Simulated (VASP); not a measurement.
# Nb (Fd-3m) in VASP: a series of runs, part 3 of 3

VASP 6.6.1.

### 5 Electric field gradients, PBE

This run uses another cell than the first one, of 25.84 Å³/atom.

Input file INCAR:

```
ALGO     = Normal         # electronic algorithm
EDIFF    = 1E-8           # SCF threshold, eV
ENCUT    = 520            # plane-wave cutoff, eV
GGA      = PE             # functional
ISIF     = 2              # what is computed and relaxed
ISMEAR   = -1             # smearing method
LASPH    = True           # aspherical terms in the spheres
LCHARG   = False          # write CHGCAR
LEFG     = True         
LREAL    = False          # projectors in reciprocal space
LWAVE    = False          # write WAVECAR
NBANDS   = 20             # bands
NELM     = 100            # most SCF steps
PREC     = Accurate       # precision mode
SIGMA    = 0.08           # smearing width, eV
```

Input file KPOINTS:

```
k-points
0
Gamma
  11 11 11
```

Input file POSCAR:

```
Nb
1.0
    0.0000000000      2.9562596058      2.9562596058
    2.9562596058      0.0000000000      2.9562596058
    2.9562596058      2.9562596058      0.0000000000
Nb
2
Direct
    0.0000000000      0.0000000000      0.0000000000
    0.2500000000      0.2500000000      0.2500000000
```

Potentials or basis: VASP PAW PBE potentials, release 64 (Nb_sv).

Command:

```
$ cat potpaw_PBE.64/Nb_sv/POTCAR > POTCAR
$ mpirun -np 1 vasp_std > vasp.out
```

OUTCAR:

```text
EDIFF = 1E-8
   ENCUT = 520
   GGA = PE
   ISIF = 2
   ISMEAR = -1
   LASPH = True
   LREAL = False
   NELM = 100
   PREC = Accurate

 ion  position               nearest neighbor table
   1  0.000  0.000  0.000-   2 2.56   2 2.56   2 2.56   2 2.56
   2  0.250  0.250  0.250-   1 2.56   1 2.56   1 2.56   1 2.56

  LATTYP: Found a face centered cubic cell.
 ALAT       =     5.9125192116

  Lattice vectors:

 A1 = (   0.0000000000,   2.9562596058,   2.9562596058)
 A2 = (   2.9562596058,   0.0000000000,   2.9562596058)
 A3 = (   2.9562596058,   2.9562596058,   0.0000000000)

Analysis of symmetry for initial positions (statically):
=====================================================================
 Subroutine PRICEL returns:
 Original cell was already a primitive cell.

 Routine SETGRP: Setting up the symmetry group for a
 face centered cubic supercell.

 Subroutine GETGRP returns: Found 48 space group operations
 (whereof 24 operations were pure point group operations)
 out of a pool of 48 trial point group operations.

The static configuration has the point symmetry T_d .
 The point group associated with its full space group is O_h .

Analysis of symmetry for dynamics (positions and initial velocities):
=====================================================================
 Subroutine PRICEL returns:
 Original cell was already a primitive cell.

 Routine SETGRP: Setting up the symmetry group for a
 face centered cubic supercell.

 Subroutine GETGRP returns: Found 48 space group operations
 (whereof 24 operations were pure point group operations)
 out of a pool of 48 trial point group operations.

The dynamic configuration has the point symmetry T_d .
 The point group associated with its full space group is O_h .

 Subroutine INISYM returns: Found 48 space group operations
 (whereof 24 operations are pure point group operations),
 and found     1 'primitive' translations

----------------------------------------------------------------------------------------

                                     Primitive cell

  volume of cell :      51.6723

  direct lattice vectors                    reciprocal lattice vectors
     0.000000000  2.956259606  2.956259606    -0.169132643  0.169132643  0.169132643
     2.956259606  0.000000000  2.956259606     0.169132643 -0.169132643  0.169132643
     2.956259606  2.956259606  0.000000000     0.169132643  0.169132643 -0.169132643

  length of vectors
     4.180782428  4.180782428  4.180782428     0.292946331  0.292946331  0.292946331

  position of ions in fractional coordinates (direct lattice)
     0.000000000  0.000000000  0.000000000
     0.250000000  0.250000000  0.250000000

  ion indices of the primitive-cell ions
   primitive index   ion index
                 1           1
                 2           2

----------------------------------------------------------------------------------------

 KPOINTS: k-points

Automatic generation of k-mesh.
 Grid dimensions read from file:
[... 65 lines left out ...]
   EDIFF  = 0.1E-07   stopping-criterion for ELM
   LREAL  =      F    real-space projection
   EDIFFG = 0.1E-06   stopping-criterion for IOM
   NSW    =      0    number of steps for IOM
   IBRION =     -1    ionic relax: 0-MD 1-quasi-New 2-CG
   NFREE  =      0    steps in history (QN), initial steepest desc. (CG)
   ISIF   =      2    stress and relaxation
   ISYM   =      2    0-nonsym 1-usesym 2-fastsym
   POTIM  = 0.5000    time-step for ionic-motion
   TEBEG  =    0.0;   TEEND  =   0.0 temperature during run
   PSTRESS=    0.0 pullay stress
   NELECT =      26.0000    total number of electrons
   NUPDOWN=      -1.0000    fix difference up-down
   EMIN   =  10.00;   EMAX   =-10.00  energy-range for DOS
   EFERMI =   0.00;   METHOD = LEGACY
   ISMEAR =    -1;   SIGMA  =   0.08  broadening in eV -4-tet -1-fermi 0-gaus
   EFERMI_NEDOS =   21; number of points for ismear=-14 and -15
   IALGO  =     38    algorithm
   IMIX   =      4    mixing-type and parameters
     AMIX     =   0.40;   BMIX     =  1.00
     AMIX_MAG =   1.60;   BMIX_MAG =  1.00
  volume/ion in A,a.u.               =      25.84       174.35
  Fermi-wavevector in a.u.,A,eV,Ry     =   1.302107  2.460626 23.068446  1.695483
  Thomas-Fermi vector in A             =   2.433197
   LORBIT       =      0    0 simple, 1 ext, 2 COOP (PROOUT), +10 PAW based schemes
   GGA     = PE    functional components
   LHFCALC =     F    Hartree Fock is set to
   AEXX    =    0.0000 exact exchange contribution
   IVDW    =     0    specifies the selected vdW correction
   LEPSILON=     F    determine dielectric tensor
   LRPA    =     F    only Hartree local field effects (RPA)
 non-spin polarized calculation
  energy-cutoff  :      520.00
  volume of cell :       51.67
 maximum number of plane-waves:      1411
   NGX = 15   NGY = 15   NGZ = 15

 number of electron      26.0000002 magnetization

 Free energy of the ion-electron system (eV)
  ---------------------------------------------------
  ext. energy  EPLUGINS =         0.00000000
  ---------------------------------------------------
  free energy    TOTEN  =       -15.39008411 eV

  energy without entropy =      -15.31505953  energy(sigma->0) =      -15.35257182

 E-fermi :   6.6878     XC(G=0): -10.3145

 val. band max:        6.6852812140   @ k =  -0.4545   0.1818   0.0909
 cond. band min:       6.6948395483   @ k =  -0.4545   0.1818   0.0000
 fundamental gap:      0.0095583343
 Fermi energy:         6.6878404219

 k-point     1 :       0.0000    0.0000    0.0000
  band No.  band energies     occupation
      1     -47.8147      2.00000
      2     -47.1364      2.00000
      3     -24.2080      2.00000
      4     -24.2080      2.00000
      5     -24.2080      2.00000
      6     -23.0956      2.00000
[... 541 lines left out ...]
     19      12.1167      0.00000
     20      15.3670      0.00000

 [... further k-points ...]
[... 5 lines left out ...]
  --------------------------------------------------------------------------------------
  -------------------------------------------------------------------------------------
  Total       -0.0100841     -0.0100841     -0.0100841     -0.0000000      0.0000000     -0.0000000
  in kB       -0.3126740     -0.3126740     -0.3126740     -0.0000000      0.0000000     -0.0000000
  external PRESSURE =      -0.3126740 kB  Pullay stress =       0.0000000 kB

 VOLUME and BASIS-vectors are now :
 -----------------------------------------------------------------------------
  energy-cutoff  :      520.00
  volume of cell :       51.67
      direct lattice vectors                 reciprocal lattice vectors
     0.000000000  2.956259606  2.956259606    -0.169132643  0.169132643  0.169132643
     2.956259606  0.000000000  2.956259606     0.169132643 -0.169132643  0.169132643
     2.956259606  2.956259606  0.000000000     0.169132643  0.169132643 -0.169132643

 POSITION                                       TOTAL-FORCE (eV/Angst)
 -----------------------------------------------------------------------------------
      0.00000      0.00000      0.00000         0.000000      0.000000      0.000000
      1.47813      1.47813      1.47813        -0.000000     -0.000000     -0.000000
 -----------------------------------------------------------------------------------
    total drift:                               -0.000000      0.000000      0.000000

  FREE ENERGIE OF THE ION-ELECTRON SYSTEM (eV)
  ---------------------------------------------------
  free  energy   TOTEN  =       -15.3900841139 eV

  energy  without entropy=      -15.3150595291  energy(sigma->0) =      -15.35257182

 Electric field gradients (V/A^2)
---------------------------------------------------------------------
 ion       V_xx      V_yy      V_zz      V_xy      V_xz      V_yz
---------------------------------------------------------------------
   1      -0.000    -0.000    -0.000     0.000     0.000     0.000
   2      -0.000    -0.000    -0.000     0.000     0.000     0.000
---------------------------------------------------------------------

 Electric field gradients after diagonalization (V/A^2)
 (convention: |V_zz| > |V_xx| > |V_yy|)
----------------------------------------------------------------------
 ion       V_xx      V_yy      V_zz     asymmetry (V_yy - V_xx)/ V_zz
----------------------------------------------------------------------
   1      -0.000    -0.000     0.001       0.000
   2      -0.000    -0.000     0.001       0.000
----------------------------------------------------------------------

           NMR quadrupolar parameters

 Cq : quadrupolar parameter    Cq=e*Q*V_zz/h
 eta: asymmetry parameters     (V_yy - V_xx)/ V_zz
 Q  : nuclear electric quadrupole moment in mb (millibarn)
----------------------------------------------------------------------
 ion       Cq(MHz)       eta       Q (mb)
----------------------------------------------------------------------
   1       0.000       0.000       1.000
   2       0.000       0.000       1.000
----------------------------------------------------------------------
```

It took 26 s on 1 thread of Intel Xeon 6975P-C (Granite Rapids), shared host; peak memory 0.19 GiB.

What came out:

| Property | Result |
| --- | --- |
| Free energy | -15.3901 eV |
| Pressure | 0.0 GPa |
| Band gap on the k mesh | zero (bands 13 and 14 overlap by 1.02 eV) |
| Largest electric field gradient by atom | under 0.05 V/Å² on every atom |

### 6 Summary

| cell | gap on the mesh (eV) | pressure (GPa) |
| --- | --- | --- |
| a = 4.096 Å, angles 60.0°, 2 atoms | none | 4.6 |
| a = 4.139 Å, angles 60.0°, 2 atoms | none | 2.1 |
| a = 4.181 Å, angles 60.0°, 2 atoms | none | 0.0 |

Alike in all rows: task electric field gradients; level PBE; potentials or basis VASP PAW PBE potentials, release 64 (Nb_sv); no spin polarisation; k mesh 11 × 11 × 11; cutoff (eV) 520; smearing fermi-dirac 0.08 eV.

Caveats: the cell stands under pressure (at least some runs).

Total energies depend on the potentials used, so only differences within one code and one set of settings carry meaning.

The gap in the log of VASP goes by the Fermi energy; the results here count the filled bands.